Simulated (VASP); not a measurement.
# V4N in VASP: single point with PBEsol

Aim: the single point of V4N with PBEsol.

All numbers are computed with VASP 6.6.1; they aren't measurements. Logs are shortened: lines on timing, memory, paths and dates and some standing lists are left out, and cuts for length are marked.

## (1) The cell of the first run

The cell holds a slab with vacuum, 5 atoms: a = 2.562 Å, b = 2.562 Å, c = 25.277 Å, α = 90.00°, β = 90.00°, γ = 109.47°.

## (2) Single point, PBEsol

INCAR reads:

```
PREC = Accurate
ENCUT = 520
EDIFF = 1E-6
ISMEAR = 0
SIGMA = 0.1
LREAL = False
LASPH = True
NELM = 100
ALGO = Fast
ISIF = 2
LWAVE = False
LCHARG = True
LDIPOL = True
IDIPOL = 3
DIPOL = 0.5 0.5 0.497
GGA = PS
LELF = True
LVHAR = True
LVACPOTAV = True
NBANDS = 36
```

KPOINTS reads:

```
Automatic mesh
0
Gamma
  12 12 1
```

POSCAR reads:

```
V4N
1.0
    2.5624431093      0.0000000000      0.0000000000
   -0.8541477031      2.4158945320      0.0000000000
    0.0000000000      0.0000000000     25.2766781127
V N
4 1
Direct
    0.5000000000      0.5000000000      0.3362783655
    0.0000000000      0.0000000000      0.4190513481
    0.5000000000      0.5000000000      0.5006064371
    0.0000000000      0.0000000000      0.5827374768
    0.0000000000      0.0000000000      0.6482606108
```

Potentials or basis: VASP PAW PBE potentials, release 64 (V_sv, N).

The run is started by

```sh
cat potpaw_PBE.64/V_sv/POTCAR potpaw_PBE.64/N/POTCAR > POTCAR
mpirun -np 1 vasp_std > vasp.out
```

OUTCAR:

```text
PREC = Accurate
   ENCUT = 520
   EDIFF = 1E-6
   ISMEAR = 0
   LREAL = False
   LASPH = True
   NELM = 100
   ISIF = 2
   GGA = PS

 ion  position               nearest neighbor table
   1  0.500  0.500  0.336-   2 2.56   2 2.56
   2  0.000  0.000  0.419-   3 2.54   3 2.54   1 2.56   1 2.56
   3  0.500  0.500  0.501-   2 2.54   2 2.54   4 2.55   4 2.55
   4  0.000  0.000  0.583-   5 1.66   3 2.55   3 2.55
   5  0.000  0.000  0.648-   4 1.66

  LATTYP: Found a base centered orthorhombic cell.
 ALAT       =     2.9588544379
 B/A-ratio  =     1.4142135624
 C/A-ratio  =     8.5427244372

  Lattice vectors:

 A1 = (   2.5624431093,   0.0000000000,   0.0000000000)
 A2 = (  -0.8541477031,   2.4158945320,   0.0000000000)
 A3 = (   0.0000000000,   0.0000000000,  25.2766781127)

Analysis of symmetry for initial positions (statically):
=====================================================================
 Subroutine PRICEL returns:
 Original cell was already a primitive cell.

 Routine SETGRP: Setting up the symmetry group for a
 base centered orthorhombic supercell.

 Subroutine GETGRP returns: Found  4 space group operations
 (whereof  4 operations were pure point group operations)
 out of a pool of  8 trial point group operations.

The static configuration has the point symmetry C_2v.

Analysis of symmetry for dynamics (positions and initial velocities):
=====================================================================
 Subroutine PRICEL returns:
 Original cell was already a primitive cell.

 Routine SETGRP: Setting up the symmetry group for a
 base centered orthorhombic supercell.

 Subroutine GETGRP returns: Found  4 space group operations
 (whereof  4 operations were pure point group operations)
 out of a pool of  8 trial point group operations.

The dynamic configuration has the point symmetry C_2v.

 Subroutine INISYM returns: Found  4 space group operations
 (whereof  4 operations are pure point group operations),
 and found     1 'primitive' translations

----------------------------------------------------------------------------------------

                                     Primitive cell

  volume of cell :     156.4776

  direct lattice vectors                    reciprocal lattice vectors
     2.562443109  0.000000000  0.000000000     0.390252567  0.137975118  0.000000000
    -0.854147703  2.415894532  0.000000000     0.000000000  0.413925354  0.000000000
     0.000000000  0.000000000 25.276678113     0.000000000  0.000000000  0.039562161

  length of vectors
     2.562443109  2.562443109 25.276678113     0.413925354  0.413925354  0.039562161

  position of ions in fractional coordinates (direct lattice)
     0.500000000  0.500000000  0.336278366
     0.000000000  0.000000000  0.419051348
     0.500000000  0.500000000  0.500606437
     0.000000000  0.000000000  0.582737477
     0.000000000  0.000000000  0.648260611

  ion indices of the primitive-cell ions
   primitive index   ion index
                 1           1
                 2           2
                 3           3
                 4           4
                 5           5

----------------------------------------------------------------------------------------

 KPOINTS: Automatic mesh

Automatic generation of k-mesh.
 Grid dimensions read from file:
 generate k-points for:   12   12    1

 Generating k-lattice:

  Cartesian coordinates                     Fractional coordinates (reciprocal lattice)
     0.032521047  0.011497927  0.000000000     0.083333333  0.000000000  0.000000000
     0.000000000  0.034493780  0.000000000     0.000000000  0.083333333  0.000000000
     0.000000000  0.000000000  0.039562161     0.000000000  0.000000000  1.000000000

  Length of vectors
     0.034493780  0.034493780  0.039562161

  Shift w.r.t. Gamma in fractional coordinates (k-lattice)
     0.000000000  0.000000000  0.000000000

 Subroutine IBZKPT returns following result:
 ===========================================

 Found     43 irreducible k-points:

 Following reciprocal coordinates:
            Coordinates               Weight
  0.000000  0.000000  0.000000      1.000000
  0.083333  0.000000  0.000000      4.000000
  0.166667  0.000000  0.000000      4.000000
  0.250000  0.000000  0.000000      4.000000
  0.333333  0.000000  0.000000      4.000000
  0.416667 -0.000000  0.000000      4.000000
[... 16 lines left out ...]
  0.500000  0.166667  0.000000      4.000000
 -0.416667  0.166667  0.000000      4.000000
 [... further k-points ...]
   k-points           NKPTS =     43   k-points in BZ     NKDIM =     43   number of bands    NBANDS=     36
   number of dos      NEDOS =    301   number of ions     NIONS =      5
   total plane-waves  NPLWV =  76800
   dimension x,y,z NGX =    20 NGY =   20 NGZ =  192
   dimension x,y,z NGXF=    40 NGYF=   40 NGZF=  384
   ions per type =               4   1
   NGX,Y,Z   is equivalent  to a cutoff of  12.98, 12.98, 12.63 a.u.
   NGXF,Y,Z  is equivalent  to a cutoff of  25.95, 25.95, 25.26 a.u.
 SYSTEM =  unknown system
   PREC   = accura    normal or accurate (medium, high low for compatibility)
   ISTART =      0    job   : 0-new  1-cont  2-samecut
   ICHARG =      2    charge: 1-file 2-atom 10-const
   ISPIN  =      1    spin polarized calculation?
   LNONCOLLINEAR =      F non collinear calculations
   LSORBIT =      F    spin-orbit coupling
   LASPH  =      T    aspherical Exc in radial PAW
   ENCUT  =  520.0 eV  38.22 Ry    6.18 a.u.   4.76  4.76 47.00*2*pi/ulx,y,z
   NELM   =    100;   NELMIN=  2; NELMDL= -5     # of ELM steps
   EDIFF  = 0.1E-05   stopping-criterion for ELM
   LREAL  =      F    real-space projection
   EDIFFG = 0.1E-04   stopping-criterion for IOM
   NSW    =      0    number of steps for IOM
   IBRION =     -1    ionic relax: 0-MD 1-quasi-New 2-CG
   NFREE  =      0    steps in history (QN), initial steepest desc. (CG)
   ISIF   =      2    stress and relaxation
   ISYM   =      2    0-nonsym 1-usesym 2-fastsym
   POTIM  = 0.5000    time-step for ionic-motion
   TEBEG  =    0.0;   TEEND  =   0.0 temperature during run
   PSTRESS=    0.0 pullay stress
   NELECT =      57.0000    total number of electrons
   NUPDOWN=      -1.0000    fix difference up-down
   EMIN   =  10.00;   EMAX   =-10.00  energy-range for DOS
   EFERMI =   0.00;   METHOD = LEGACY
   ISMEAR =     0;   SIGMA  =   0.10  broadening in eV -4-tet -1-fermi 0-gaus
   EFERMI_NEDOS =   21; number of points for ismear=-14 and -15
   IALGO  =     68    algorithm
   IMIX   =      4    mixing-type and parameters
     AMIX     =   0.40;   BMIX     =  1.00
     AMIX_MAG =   1.60;   BMIX_MAG =  1.00
  volume/ion in A,a.u.               =      31.30       211.19
  Fermi-wavevector in a.u.,A,eV,Ry     =   1.169183  2.209435 18.599004  1.366988
  Thomas-Fermi vector in A             =   2.305659
   LORBIT       =      0    0 simple, 1 ext, 2 COOP (PROOUT), +10 PAW based schemes
   GGA     = PS    functional components
   LHFCALC =     F    Hartree Fock is set to
   AEXX    =    0.0000 exact exchange contribution
   IVDW    =     0    specifies the selected vdW correction
   LEPSILON=     F    determine dielectric tensor
   LRPA    =     F    only Hartree local field effects (RPA)
 non-spin polarized calculation
 RMM-DIIS sequential band-by-band and
 Gauss-broadening in eV      SIGMA  =   0.10
  energy-cutoff  :      520.00
  volume of cell :      156.48
 maximum number of plane-waves:      4274
   NGX =  9   NGY =  9   NGZ = 93

 dipolmoment           0.000000      0.000000     -0.075137 electrons x Angstroem

 number of electron      57.0000013 magnetization

 dipolmoment           0.000000      0.000000      0.103888 electrons x Angstroem

 Free energy of the ion-electron system (eV)
  ---------------------------------------------------
  ext. energy  EPLUGINS =         0.00000000
  ---------------------------------------------------
  free energy    TOTEN  =       -43.25440639 eV

  energy without entropy =      -43.22124923  energy(sigma->0) =      -43.23782781

 E-fermi :  -0.4464     XC(G=0):  -5.7945

 val. band max:       -0.4585931157   @ k =  -0.3333   0.0833   0.0000
 cond. band min:      -0.4434739080   @ k =   0.5000   0.1667   0.0000
 fundamental gap:      0.0151192077
 Fermi energy:        -0.4463785933

 k-point     1 :       0.0000    0.0000    0.0000
  band No.  band energies     occupation
      1     -64.0441      2.00000
      2     -63.9286      2.00000
      3     -63.7685      2.00000
      4     -63.5891      2.00000
      5     -38.2982      2.00000
      6     -38.0729      2.00000
[... 28 lines left out ...]
     35       1.8289      0.00000
     36       3.4622      0.00000

 k-point     2 :       0.0833    0.0000    0.0000
  band No.  band energies     occupation
      1     -64.0352      2.00000
      2     -63.9190      2.00000
      3     -63.7626      2.00000
      4     -63.5822      2.00000
      5     -38.2806      2.00000
      6     -38.0707      2.00000
[... 28 lines left out ...]
     35       1.6537      0.00000
     36       1.7700      0.00000

 k-point     3 :       0.1667    0.0000    0.0000
  band No.  band energies     occupation
      1     -64.0108      2.00000
      2     -63.8924      2.00000
      3     -63.7470      2.00000
      4     -63.5631      2.00000
      5     -38.2327      2.00000
      6     -38.0710      2.00000
[... 28 lines left out ...]
     35       1.7536      0.00000
     36       2.0438      0.00000

 k-point     4 :       0.2500    0.0000    0.0000
  band No.  band energies     occupation
      1     -63.9774      2.00000
      2     -63.8547      2.00000
      3     -63.7268      2.00000
      4     -63.5368      2.00000
      5     -38.1780      2.00000
      6     -38.0949      2.00000
[... 28 lines left out ...]
     35       1.7551      0.00000
     36       2.0827      0.00000

 k-point     5 :       0.3333    0.0000    0.0000
  band No.  band energies     occupation
      1     -63.9438      2.00000
      2     -63.8147      2.00000
      3     -63.7084      2.00000
      4     -63.5104      2.00000
      5     -38.2184      2.00000
      6     -38.1640      2.00000
[... 655 lines left out ...]
 k-point    22 :       0.4167    0.1667    0.0000
  band No.  band energies     occupation
      1     -63.8936      2.00000
      2     -63.7546      2.00000
      3     -63.6761      2.00000
      4     -63.4667      2.00000
      5     -38.2918      2.00000
      6     -38.2057      2.00000
[... 28 lines left out ...]
     35       2.0388      0.00000
     36       2.2500      0.00000

 k-point    23 :       0.5000    0.1667    0.0000
  band No.  band energies     occupation
      1     -63.8921      2.00000
      2     -63.7580      2.00000
      3     -63.6662      2.00000
      4     -63.4621      2.00000
      5     -38.3031      2.00000
      6     -38.2278      2.00000
[... 28 lines left out ...]
     35       1.9536      0.00000
     36       2.2650      0.00000

 k-point    24 :      -0.4167    0.1667    0.0000
  band No.  band energies     occupation
      1     -63.9067      2.00000
      2     -63.7791      2.00000
      3     -63.6676      2.00000
      4     -63.4711      2.00000
      5     -38.2387      2.00000
      6     -38.1733      2.00000
[... 28 lines left out ...]
     35       1.8170      0.00000
     36       2.3728      0.00000

 [... further k-points ...]

------------------------ aborting loop because EDIFF is reached ----------------------------------------

  FORCE on cell =-STRESS in cart. coord.  units (eV):
  Direction    XX          YY          ZZ          XY          YZ          ZX
  --------------------------------------------------------------------------------------
  -------------------------------------------------------------------------------------
  Total        0.6309392      0.5319530     -0.3525105     -0.1399876      0.0000000      0.0000000
  in kB        6.4601985      5.4466769     -3.6093624     -1.4333360      0.0000000      0.0000000
  external PRESSURE =       2.7658377 kB  Pullay stress =       0.0000000 kB

 VOLUME and BASIS-vectors are now :
 -----------------------------------------------------------------------------
  energy-cutoff  :      520.00
  volume of cell :      156.48
      direct lattice vectors                 reciprocal lattice vectors
     2.562443109  0.000000000  0.000000000     0.390252567  0.137975118  0.000000000
    -0.854147703  2.415894532  0.000000000     0.000000000  0.413925354  0.000000000
     0.000000000  0.000000000 25.276678113     0.000000000  0.000000000  0.039562161

 POSITION                                       TOTAL-FORCE (eV/Angst)
 -----------------------------------------------------------------------------------
      0.85415      1.20795      8.50000        -0.000000      0.000000      0.319953
      0.00000      0.00000     10.59223        -0.000000      0.000000     -0.330452
      0.85415      1.20795     12.65367        -0.000000      0.000000      0.011435
      0.00000      0.00000     14.72967         0.000000      0.000000     -0.221897
      0.00000      0.00000     16.38587        -0.000000      0.000000      0.220960
 -----------------------------------------------------------------------------------
    total drift:                               -0.000000     -0.000000      0.001287

  FREE ENERGIE OF THE ION-ELECTRON SYSTEM (eV)
  ---------------------------------------------------
  free  energy   TOTEN  =       -43.2544063851 eV

  energy  without entropy=      -43.2212492347  energy(sigma->0) =      -43.23782781

 vacuum level on the upper side and lower side of the slab         7.537         4.496
```

Wall time 4.5 min (1 thread of Intel Xeon 6975P-C (Granite Rapids), shared host); peak memory 0.39 GiB.

What came out:

| Item | Value |
| --- | --- |
| Free energy | -43.2544 eV |
| Largest force | 0.330 eV/Å |
| Band gap on the k mesh | zero (an odd number of electrons rules out a gap without spin polarisation) |

Forces on the atoms (eV/Å):
```
V    0.000  0.000  0.320
V    0.000  0.000 -0.330
V    0.000  0.000  0.011
V    0.000  0.000 -0.222
N    0.000  0.000  0.221
```

Levels at points of the mesh, in eV from the Fermi level:
| k point | band 24 | band 25 | band 26 | band 27 | band 28 | band 29 | band 30 | band 31 | band 32 | band 33 |
| --- | --- | --- | --- | --- | --- | --- | --- | --- | --- | --- |
| (0.00, 0.00, 0.00) | -0.78 | -0.36 | -0.24 | -0.03 | 0.21 | 0.28 | 0.55 | 0.71 | 0.83 | 1.51 |
| (0.50, 0.00, 0.00) | -1.25 | -1.19 | -0.77 | -0.70 | 0.28 | 0.45 | 0.70 | 1.75 | 2.20 | 2.34 |
| (0.50, 0.50, 0.00) | -1.78 | -1.78 | -0.82 | -0.74 | -0.20 | 0.60 | 1.73 | 1.88 | 2.11 | 2.39 |

Caveat: the PAW data sets were made with another functional, which shifts forces and pressure a little; the run has no spin polarisation. With open d or f shells a metallic result of PBEsol can be an artefact of self-interaction; +U or a hybrid may open a gap.
